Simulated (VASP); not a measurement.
# HfB (P6_3/mmc) in VASP: notebook

Runs on HfB. Level: PBE. Tasks: single point, relaxation of cell and atoms.

Program: VASP 6.6.1. These are calculated values, not measurements. Logs are shortened: lines on timing, memory, paths and dates and some standing lists are left out, and cuts for length are marked.

### 1 The cell of the first run

Symmetry: P6_3/mmc, No. 194, hexagonal system. The conventional cell has a = 3.342 Å, b = 3.342 Å, c = 6.144 Å, α = 90.00°, β = 90.00°, γ = 120.00°. Hf (site symmetry -3m) has 6 B at 2.47 Å and 2 Hf at 3.07 Å within 3.3 Å. Within 3.3 Å of B (site symmetry -6m2) lie 6 Hf at 2.47 Å.

### 2 Single point, PBE

INCAR

```
ALGO     = Normal         # electronic algorithm
EDIFF    = 1E-6           # SCF threshold, eV
ENCUT    = 500            # plane-wave cutoff, eV
GGA      = PE             # functional
GGA_COMPAT= False        
ISIF     = 2              # what is computed and relaxed
ISMEAR   = 0              # smearing method
LASPH    = True           # aspherical terms in the spheres
LCHARG   = False          # write CHGCAR
LREAL    = False          # projectors in reciprocal space
LWAVE    = False          # write WAVECAR
NBANDS   = 21             # bands
NELM     = 120            # most SCF steps
PREC     = Accurate       # precision mode
SIGMA    = 0.1            # smearing width, eV
```

KPOINTS

```
k-points
0
Gamma
  15 15 8
```

POSCAR

```
HfB
1.0
    3.3423188283      0.0000000000      0.0000000000
   -1.6711594141      2.8945330128      0.0000000000
    0.0000000000      0.0000000000      6.1444432955
Hf B
2 2
Direct
    0.0000000000      0.0000000000      0.0000000000
    0.0000000000      0.0000000000      0.5000000000
    0.3333333333      0.6666666667      0.2500000000
    0.6666666667      0.3333333333      0.7500000000
```

Potentials or basis: VASP PAW PBE potentials, release 64 (Hf_pv, B).

On the command line:

```bash
cat potpaw_PBE.64/Hf_pv/POTCAR potpaw_PBE.64/B/POTCAR > POTCAR
mpirun -np 1 vasp_std > vasp.out
```

OUTCAR:

```text
EDIFF = 1E-6
   ENCUT = 500
   GGA = PE
   ISIF = 2
   ISMEAR = 0
   LASPH = True
   LREAL = False
   NELM = 120
   PREC = Accurate

 ion  position               nearest neighbor table
   1  0.000  0.000  0.000-   3 2.47   4 2.47   3 2.47   4 2.47   4 2.47   3 2.47   2 3.07   2 3.07

   2  0.000  0.000  0.500-   3 2.47   4 2.47   3 2.47   4 2.47   4 2.47   3 2.47   1 3.07   1 3.07

   3  0.333  0.667  0.250-   1 2.47   2 2.47   1 2.47   2 2.47   1 2.47   2 2.47
   4  0.667  0.333  0.750-   1 2.47   2 2.47   1 2.47   2 2.47   1 2.47   2 2.47

  LATTYP: Found a hexagonal cell.
 ALAT       =     3.3423188283
 C/A-ratio  =     1.8383773695

  Lattice vectors:

 A1 = (   3.3423188283,   0.0000000000,   0.0000000000)
 A2 = (  -1.6711594141,   2.8945330128,   0.0000000000)
 A3 = (   0.0000000000,   0.0000000000,   6.1444432955)

Analysis of symmetry for initial positions (statically):
=====================================================================
 Subroutine PRICEL returns:
 Original cell was already a primitive cell.

 Routine SETGRP: Setting up the symmetry group for a
 hexagonal supercell.

 Subroutine GETGRP returns: Found 24 space group operations
 (whereof 12 operations were pure point group operations)
 out of a pool of 24 trial point group operations.

The static configuration has the point symmetry D_3d.
 The point group associated with its full space group is D_6h.

Analysis of symmetry for dynamics (positions and initial velocities):
=====================================================================
 Subroutine PRICEL returns:
 Original cell was already a primitive cell.

 Routine SETGRP: Setting up the symmetry group for a
 hexagonal supercell.

 Subroutine GETGRP returns: Found 24 space group operations
 (whereof 12 operations were pure point group operations)
 out of a pool of 24 trial point group operations.

The dynamic configuration has the point symmetry D_3d.
 The point group associated with its full space group is D_6h.

 Subroutine INISYM returns: Found 24 space group operations
 (whereof 12 operations are pure point group operations),
 and found     1 'primitive' translations

----------------------------------------------------------------------------------------

                                     Primitive cell

  volume of cell :      59.4441

  direct lattice vectors                    reciprocal lattice vectors
     3.342318828  0.000000000  0.000000000     0.299193480  0.172739436  0.000000000
    -1.671159414  2.894533013  0.000000000     0.000000000  0.345478872  0.000000000
     0.000000000  0.000000000  6.144443296     0.000000000  0.000000000  0.162748674

  length of vectors
     3.342318828  3.342318828  6.144443296     0.345478872  0.345478872  0.162748674

  position of ions in fractional coordinates (direct lattice)
     0.000000000  0.000000000  0.000000000
     0.000000000  0.000000000  0.500000000
     0.333333333  0.666666667  0.250000000
     0.666666667  0.333333333  0.750000000

  ion indices of the primitive-cell ions
   primitive index   ion index
                 1           1
                 2           2
                 3           3
                 4           4

----------------------------------------------------------------------------------------

 KPOINTS: k-points

Automatic generation of k-mesh.
 Grid dimensions read from file:
 generate k-points for:   15   15    8

 Generating k-lattice:

  Cartesian coordinates                     Fractional coordinates (reciprocal lattice)
     0.019946232  0.011515962  0.000000000     0.066666667  0.000000000  0.000000000
     0.000000000  0.023031925  0.000000000     0.000000000  0.066666667  0.000000000
     0.000000000  0.000000000  0.020343584     0.000000000  0.000000000  0.125000000

  Length of vectors
     0.023031925  0.023031925  0.020343584

  Shift w.r.t. Gamma in fractional coordinates (k-lattice)
     0.000000000  0.000000000  0.000000000

 Subroutine IBZKPT returns following result:
 ===========================================

 Found    135 irreducible k-points:

 Following reciprocal coordinates:
            Coordinates               Weight
  0.000000  0.000000  0.000000      1.000000
  0.066667 -0.000000  0.000000      6.000000
  0.133333  0.000000  0.000000      6.000000
  0.200000  0.000000  0.000000      6.000000
  0.266667  0.000000  0.000000      6.000000
  0.333333 -0.000000  0.000000      6.000000
[... 16 lines left out ...]
  0.333333  0.200000  0.000000     12.000000
  0.400000  0.200000  0.000000      6.000000
 [... further k-points ...]
   k-points           NKPTS =    135   k-points in BZ     NKDIM =    135   number of bands    NBANDS=     21
   number of dos      NEDOS =    301   number of ions     NIONS =      4
   total plane-waves  NPLWV =  27648
   dimension x,y,z NGX =    24 NGY =   24 NGZ =   48
   dimension x,y,z NGXF=    48 NGYF=   48 NGZF=   96
   ions per type =               2   2
   NGX,Y,Z   is equivalent  to a cutoff of  11.94, 11.94, 12.99 a.u.
   NGXF,Y,Z  is equivalent  to a cutoff of  23.88, 23.88, 25.97 a.u.
 SYSTEM =  unknown system
   PREC   = accura    normal or accurate (medium, high low for compatibility)
   ISTART =      0    job   : 0-new  1-cont  2-samecut
   ICHARG =      2    charge: 1-file 2-atom 10-const
   ISPIN  =      1    spin polarized calculation?
   LNONCOLLINEAR =      F non collinear calculations
   LSORBIT =      F    spin-orbit coupling
   LASPH  =      T    aspherical Exc in radial PAW
   ENCUT  =  500.0 eV  36.75 Ry    6.06 a.u.   6.09  6.09 11.20*2*pi/ulx,y,z
   NELM   =    120;   NELMIN=  2; NELMDL= -5     # of ELM steps
   EDIFF  = 0.1E-05   stopping-criterion for ELM
   LREAL  =      F    real-space projection
   EDIFFG = 0.1E-04   stopping-criterion for IOM
   NSW    =      0    number of steps for IOM
   IBRION =     -1    ionic relax: 0-MD 1-quasi-New 2-CG
   NFREE  =      0    steps in history (QN), initial steepest desc. (CG)
   ISIF   =      2    stress and relaxation
   ISYM   =      2    0-nonsym 1-usesym 2-fastsym
   POTIM  = 0.5000    time-step for ionic-motion
   TEBEG  =    0.0;   TEEND  =   0.0 temperature during run
   PSTRESS=    0.0 pullay stress
   NELECT =      26.0000    total number of electrons
   NUPDOWN=      -1.0000    fix difference up-down
   EMIN   =  10.00;   EMAX   =-10.00  energy-range for DOS
   EFERMI =   0.00;   METHOD = LEGACY
   ISMEAR =     0;   SIGMA  =   0.10  broadening in eV -4-tet -1-fermi 0-gaus
   EFERMI_NEDOS =   21; number of points for ismear=-14 and -15
   IALGO  =     38    algorithm
   IMIX   =      4    mixing-type and parameters
     AMIX     =   0.40;   BMIX     =  1.00
     AMIX_MAG =   1.60;   BMIX_MAG =  1.00
  volume/ion in A,a.u.               =      14.86       100.29
  Fermi-wavevector in a.u.,A,eV,Ry     =   1.242690  2.348345 21.011200  1.544280
  Thomas-Fermi vector in A             =   2.377034
   LORBIT       =      0    0 simple, 1 ext, 2 COOP (PROOUT), +10 PAW based schemes
   GGA     = PE    functional components
   LHFCALC =     F    Hartree Fock is set to
   AEXX    =    0.0000 exact exchange contribution
   IVDW    =     0    specifies the selected vdW correction
   LEPSILON=     F    determine dielectric tensor
   LRPA    =     F    only Hartree local field effects (RPA)
 non-spin polarized calculation
 Gauss-broadening in eV      SIGMA  =   0.10
  energy-cutoff  :      500.00
  volume of cell :       59.44
 maximum number of plane-waves:      1530
   NGX = 13   NGY = 13   NGZ = 23

 number of electron      26.0000004 magnetization

 Free energy of the ion-electron system (eV)
  ---------------------------------------------------
  ext. energy  EPLUGINS =         0.00000000
  ---------------------------------------------------
  free energy    TOTEN  =       -33.27295424 eV

  energy without entropy =      -33.25805901  energy(sigma->0) =      -33.26550662

 E-fermi :   4.2969     XC(G=0): -11.3966

 val. band max:        4.2725287781   @ k =   0.1333   0.0667   0.1250
 cond. band min:       4.2994122736   @ k =   0.3333   0.0667   0.0000
 fundamental gap:      0.0268834955
 Fermi energy:         4.2969460535

 k-point     1 :       0.0000    0.0000    0.0000
  band No.  band energies     occupation
      1     -25.7174      2.00000
      2     -25.2521      2.00000
      3     -25.2521      2.00000
      4     -25.1911      2.00000
      5     -25.1911      2.00000
      6     -25.0975      2.00000
[... 13 lines left out ...]
     20      10.0635      0.00000
     21      10.0635      0.00000

 k-point     2 :       0.0667   -0.0000    0.0000
  band No.  band energies     occupation
      1     -25.7139      2.00000
      2     -25.2704      2.00000
      3     -25.2563      2.00000
      4     -25.2081      2.00000
      5     -25.1950      2.00000
      6     -25.0953      2.00000
[... 13 lines left out ...]
     20      10.0326      0.00000
     21      10.1955      0.00000

 k-point     3 :       0.1333    0.0000    0.0000
  band No.  band energies     occupation
      1     -25.7040      2.00000
      2     -25.3217      2.00000
      3     -25.2682      2.00000
      4     -25.2557      2.00000
      5     -25.2059      2.00000
      6     -25.0891      2.00000
[... 13 lines left out ...]
     20       9.9478      0.00000
     21      10.7032      0.00000
[... 457 lines left out ...]
 k-point    23 :       0.3333    0.2000    0.0000
  band No.  band energies     occupation
      1     -25.6323      2.00000
      2     -25.6029      2.00000
      3     -25.5176      2.00000
      4     -25.4289      2.00000
      5     -25.3546      2.00000
      6     -25.0448      2.00000
[... 13 lines left out ...]
     20      11.0652      0.00000
     21      11.2445      0.00000

 k-point    24 :       0.4000    0.2000    0.0000
  band No.  band energies     occupation
      1     -25.6295      2.00000
      2     -25.6106      2.00000
      3     -25.5249      2.00000
      4     -25.4383      2.00000
      5     -25.3634      2.00000
      6     -25.0430      2.00000
[... 13 lines left out ...]
     20      10.7561      0.00000
     21      11.5948      0.00000

 [... further k-points ...]
[... 5 lines left out ...]
  --------------------------------------------------------------------------------------
  -------------------------------------------------------------------------------------
  Total       -0.0680637     -0.0680637     -0.0655401     -0.0000000      0.0000000      0.0000000
  in kB       -1.8344982     -1.8344982     -1.7664789     -0.0000000      0.0000000      0.0000000
  external PRESSURE =      -1.8118251 kB  Pullay stress =       0.0000000 kB

 VOLUME and BASIS-vectors are now :
 -----------------------------------------------------------------------------
  energy-cutoff  :      500.00
  volume of cell :       59.44
      direct lattice vectors                 reciprocal lattice vectors
     3.342318828  0.000000000  0.000000000     0.299193480  0.172739436  0.000000000
    -1.671159414  2.894533013  0.000000000     0.000000000  0.345478872  0.000000000
     0.000000000  0.000000000  6.144443296     0.000000000  0.000000000  0.162748674

 POSITION                                       TOTAL-FORCE (eV/Angst)
 -----------------------------------------------------------------------------------
      0.00000      0.00000      0.00000         0.000000      0.000000      0.000000
      0.00000      0.00000      3.07222         0.000000      0.000000      0.000000
     -0.00000      1.92969      1.53611        -0.000000     -0.000000      0.000000
      1.67116      0.96484      4.60833         0.000000      0.000000     -0.000000
 -----------------------------------------------------------------------------------
    total drift:                               -0.000000      0.000000      0.000000

  FREE ENERGIE OF THE ION-ELECTRON SYSTEM (eV)
  ---------------------------------------------------
  free  energy   TOTEN  =       -33.2729542398 eV

  energy  without entropy=      -33.2580590055  energy(sigma->0) =      -33.26550662
```

Wall time 50 s (1 thread of Intel Xeon 6975P-C (Granite Rapids), shared host); peak memory 0.27 GiB.

What came out:

```
Free energy            : -33.2730 eV
Pressure               : -0.2 GPa
Band gap on the k mesh : zero (band 13 reaches 6.66 eV, above the bottom of band 14 at 3.13 eV)
```

Levels at points of the mesh, in eV from the Fermi level:
| k point | band 11 | band 12 | band 13 | band 14 | band 15 | band 16 |
| --- | --- | --- | --- | --- | --- | --- |
| (0.00, 0.00, 0.00) | -0.70 | -0.67 | 2.36 | 2.36 | 2.47 | 2.47 |
| (0.00, 0.00, 0.50) | 0.29 | 0.29 | 0.29 | 0.29 | 3.40 | 3.40 |

Caveat: spin-orbit coupling is left out, which moves the levels of the heavy elements.

### 3 Relaxation of cell and atoms, PBE

INCAR

```
SYSTEM = HfB
PREC = Accurate ; ENCUT = 500
EDIFF = 1E-7 ; ISMEAR = 0
SIGMA = 0.1 ; LREAL = .FALSE.
LASPH = .TRUE. ; NELM = 120
ALGO = Normal ; ISIF = 3
LWAVE = .FALSE. ; LCHARG = .FALSE.
GGA = PE ; IBRION = 2
NSW = 100 ; EDIFFG = -0.01
GGA_COMPAT = .FALSE. ; NELMIN = 4
```

KPOINTS

```
regular mesh
0
G
  15 15 8
  0 0 0
```

POSCAR

```
HfB
1.0
    3.3427557890      0.0000000000      0.0000000000
   -1.6713778945      2.8949114319      0.0000000000
    0.0000000000      0.0000000000      6.1324658859
Hf B
2 2
Direct
    0.0000000000      0.0000000000      0.0000000000
    0.0000000000      0.0000000000      0.5000000000
    0.3333333333      0.6666666667      0.2500000000
    0.6666666667      0.3333333333      0.7500000000
```

Potentials or basis: VASP PAW PBE potentials, release 64 (Hf_pv, B).

On the command line:

```bash
cat potpaw_PBE.64/Hf_pv/POTCAR potpaw_PBE.64/B/POTCAR > POTCAR
mpirun -np 1 vasp_std > vasp.out
```

OUTCAR:

```text
SYSTEM = HfB
   PREC = Accurate
   ENCUT = 500
   EDIFF = 1E-7
   ISMEAR = 0
   LREAL = .FALSE.
   LASPH = .TRUE.
   NELM = 120
   ISIF = 3
   GGA = PE
   IBRION = 2
   NSW = 100
   EDIFFG = -0.01
   NELMIN = 4

 ion  position               nearest neighbor table
   1  0.000  0.000  0.000-   3 2.46   4 2.46   3 2.46   4 2.46   4 2.46   3 2.46   2 3.07   2 3.07

   2  0.000  0.000  0.500-   3 2.46   4 2.46   3 2.46   4 2.46   4 2.46   3 2.46   1 3.07   1 3.07

[... 735 lines left out ...]
  --------------------------------------------------------------------------------------
  -------------------------------------------------------------------------------------
  Total       -0.0379059     -0.0379059     -0.0369500      0.0000000      0.0000000      0.0000000
  in kB       -1.0222582     -1.0222582     -0.9964805      0.0000000      0.0000000      0.0000000
  external PRESSURE =      -1.0136656 kB  Pullay stress =       0.0000000 kB

 VOLUME and BASIS-vectors are now :
 -----------------------------------------------------------------------------
  energy-cutoff  :      500.00
  volume of cell :       59.41
      direct lattice vectors                 reciprocal lattice vectors
     3.341618986  0.000000000  0.000000000     0.299256140  0.172775613  0.000000000
    -1.670809493  2.893926932 -0.000000000    -0.000000000  0.345551226  0.000000000
     0.000000000  0.000000000  6.143441642    -0.000000000  0.000000000  0.162775209

 POSITION                                       TOTAL-FORCE (eV/Angst)
 -----------------------------------------------------------------------------------
      3.34162      0.00000      6.14344         0.000000      0.000000      0.000000
      3.34162      0.00000      3.07172         0.000000      0.000000      0.000000
     -0.00000      1.92928      1.53586         0.000000      0.000000     -0.000000
      1.67081      0.96464      4.60758        -0.000000     -0.000000      0.000000
 -----------------------------------------------------------------------------------
    total drift:                                0.000000      0.000000     -0.000000

  FREE ENERGIE OF THE ION-ELECTRON SYSTEM (eV)
  ---------------------------------------------------
  free  energy   TOTEN  =       -33.2729547358 eV

  energy  without entropy=      -33.2580721932  energy(sigma->0) =      -33.26551346

 reached required accuracy - stopping structural energy minimisation
```

OSZICAR:

```text
N       E                     dE             d eps       ncg     rms          rms(c)
DAV:   1     0.744472259114E+02    0.74447E+02   -0.13908E+04  4598   0.139E+03
DAV:   2    -0.335283534722E+02   -0.10798E+03   -0.10653E+03  6112   0.297E+02
DAV:   3    -0.368622832892E+02   -0.33339E+01   -0.32253E+01  5755   0.381E+01
[... 14 lines left out ...]
DAV:   3    -0.332729792190E+02    0.73673E-04   -0.10463E-04  5851   0.603E-02    0.535E-02
DAV:   4    -0.332729586569E+02    0.20562E-04   -0.27059E-05  5752   0.332E-02    0.308E-02
DAV:   5    -0.332729549653E+02    0.36916E-05   -0.68114E-06  5834   0.176E-02    0.773E-03
DAV:   6    -0.332729547945E+02    0.17083E-06   -0.22848E-07  4264   0.353E-03    0.310E-03
DAV:   7    -0.332729547358E+02    0.58712E-07   -0.13530E-08  2521   0.805E-04
   2 F= -.33272955E+02 E0= -.33265513E+02  d E =-.119636E-03
```

Wall time 60 s (1 thread of Intel Xeon 6975P-C (Granite Rapids), shared host); peak memory 0.26 GiB.

Results:

* Free energy: -33.2730 eV
* Relaxed volume: 14.85 Å³/atom
* Relaxed cell: a = 3.342 Å, b = 3.342 Å, c = 6.143 Å, α = 90.00°, β = 90.00°, γ = 120.00°
* Space group after relaxing (to 0.05 Å): P6_3/mmc (No. 194)
* Energy gained by relaxing: 0.0 meV/atom
* Ionic steps: 2
* Pressure after relaxing: -0.1 GPa
* Band gap on the k mesh: zero (band 13 reaches 6.66 eV, above the bottom of band 14 at 3.13 eV)

Step by step:
| step | energy change (eV) | largest force (eV/Å) | pressure (GPa) | volume (Å³) |
| --- | --- | --- | --- | --- |
| 1 | 0.0000 | 0.0000 | 0.08 | 59.34 |
| 2 | -0.0001 | 0.0000 | -0.10 | 59.41 |

Final structure:
```xyz
4
Lattice="3.3416 0.0000 0.0000 -1.6708 2.8939 0.0000 0.0000 0.0000 6.1434" Properties=species:S:1:pos:R:3 pbc="T T T"
Hf    3.3416    0.0000    6.1434
Hf    3.3416    0.0000    3.0717
B     0.0000    1.9293    1.5359
B     1.6708    0.9646    4.6076
```

Levels at points of the mesh, in eV from the Fermi level:
| k point | band 9 | band 10 | band 11 | band 12 | band 13 | band 14 | band 15 | band 16 | band 17 |
| --- | --- | --- | --- | --- | --- | --- | --- | --- | --- |
| (0.00, 0.00, 0.00) | -4.90 | -0.70 | -0.70 | -0.67 | 2.36 | 2.36 | 2.47 | 2.47 | 3.57 |
| (0.00, 0.00, 0.50) | -1.87 | -1.87 | 0.28 | 0.28 | 0.28 | 0.28 | 3.40 | 3.40 | 3.48 |

Caveat: spin-orbit coupling is left out, which moves the levels of the heavy elements.
